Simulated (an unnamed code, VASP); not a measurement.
ZnSe in VASP and in the unnamed code

```
Zn Se
1.0
     4.10200    0.00000    0.00000
     0.00000    4.10200    0.00000
     0.00000    0.00000    4.94080
Zn Se
2 2
Direct
  0.00000 0.00000 0.00000
  0.50000 0.50000 0.00000
  0.00000 0.50000 0.27970
  0.50000 0.00000 0.72030
```

Alike in both runs: task single point; functional LDA; k mesh 8 × 8 × 6; occupations gaussian, width 0.05 eV; no spin polarisation.

|  | VASP | unnamed code |
| --- | --- | --- |
| version | VASP 6.6.1 | unnamed code |
| potentials or method | VASP PAW LDA potentials, release 64 (Zn, Se), cutoff 520 eV | scalar-relativistic, plane waves, PAW |
| valence electrons in the cell | 36 | 56 |

The unnamed code gave:

- gap on the k mesh at the Fermi level (eV): 1.07
- least direct gap on the mesh (eV): 1.07
- pressure (GPa): -0.3
- traceless stress, the component that is largest in VASP (GPa): 1.66
- rms of the force components (eV/Å): 0.109

Problem. Estimate VASP's values.

Solution. gap on the k mesh at the Fermi level (eV): 1.07; least direct gap on the mesh (eV): 1.07; pressure (GPa): 0.2; traceless stress, the component that is largest in VASP (GPa): 1.61; rms of the force components (eV/Å): 0.134.

LDA's correlation is that of Perdew and Zunger in VASP and of Perdew and Wang (1992) in the unnamed code. Atom by atom the forces differ by 0.025 eV/Å (rms over components). VASP's potentials hold 36 valence electrons a cell and the unnamed code's 56, so a difference there can come from the potentials and not from the codes.

Cost of the runs:

|  | VASP | unnamed code |
| --- | --- | --- |
| wall time | not given | 28 s |
| run on | 1 core | 1 thread |
| processor | Intel Xeon Platinum 8124M (Skylake/Cascade Lake) | Arm Neoverse N1 |
| launch command | `mpirun -np 1 vasp_std > vasp.out` | `dft run input.yaml --threads 1 --pin off --max-ram 2048MiB --backend cpu --events-out ev --progress --plain --runs-dir out` |

Each run was timed once on a host shared with other jobs, which can slow it. A time includes anything else that the run computed. The unnamed code was a development build. These times show the scale of the cost.
